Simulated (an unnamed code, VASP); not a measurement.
HfPd2N4 in VASP and in the unnamed code

```
CELL_PARAMETERS angstrom
-3.00155 3.00155 2.90163
3.00155 -3.00155 2.90163
3.00155 3.00155 -2.90163
ATOMIC_POSITIONS crystal
Hf 0.50000 0.50000 0.00000
Pd 0.25000 0.75000 0.50000
Pd 0.75000 0.25000 0.50000
N 0.81895 0.35203 0.17098
N 0.64797 0.81895 0.46693
N 0.35203 0.18105 0.53307
N 0.18105 0.64797 0.82902
```

Change from the starting cell: species swapped into the SrIn2Te4 type (I4/m, No. 87).

Alike in both runs: functional PBE; k mesh 3 × 3 × 3; occupations gaussian, width 0.15 eV; no spin polarisation.

The unnamed code relaxed the structure, and its values are those at the end. VASP's run is a single point on that final structure, the one shown.

|  | VASP | unnamed code |
| --- | --- | --- |
| version | VASP 6.6.1 | unnamed code |
| potentials or method | VASP PAW PBE potentials, release 64 (Hf_pv, Pd, N) | scalar-relativistic, plane waves, PAW |
| plane-wave cutoff (eV) | 600 | 420 |
| valence electrons in the cell | 50 | 82 |

VASP gave:

| Property | Result |
| --- | --- |
| gap on the k mesh at the Fermi level (eV) | none |
| pressure (GPa) | -0.6 |
| rms of the force components (eV/Å) | 0.017 |

Which values does the unnamed code return?

gap on the k mesh at the Fermi level (eV): none; pressure (GPa): 0.0; rms of the force components (eV/Å): 0.014.

A gap of «none» marks a metal or a gap that the smearing closes. With one functional, cell and mesh, what is left measures potentials, basis and numerics. VASP's potentials hold 50 valence electrons a cell and the unnamed code's 82, so a difference there can come from the potentials and not from the codes.

The k mesh is coarse, so the values compare programs but aren't converged. Spin-orbit coupling is off throughout.

Cost of the runs:

- unnamed code: 14 s of wall time on 1 thread of an Intel Xeon 6975P-C (Granite Rapids), started by `dft run input.yaml --threads 1 --pin off --max-ram 2560MiB --backend cpu --events-out ev --progress --plain --runs-dir out`.

Each run was timed once on a host shared with other jobs, which can slow it. The unnamed code's time covers its whole relaxation, of 8 steps. The unnamed code was a development build.
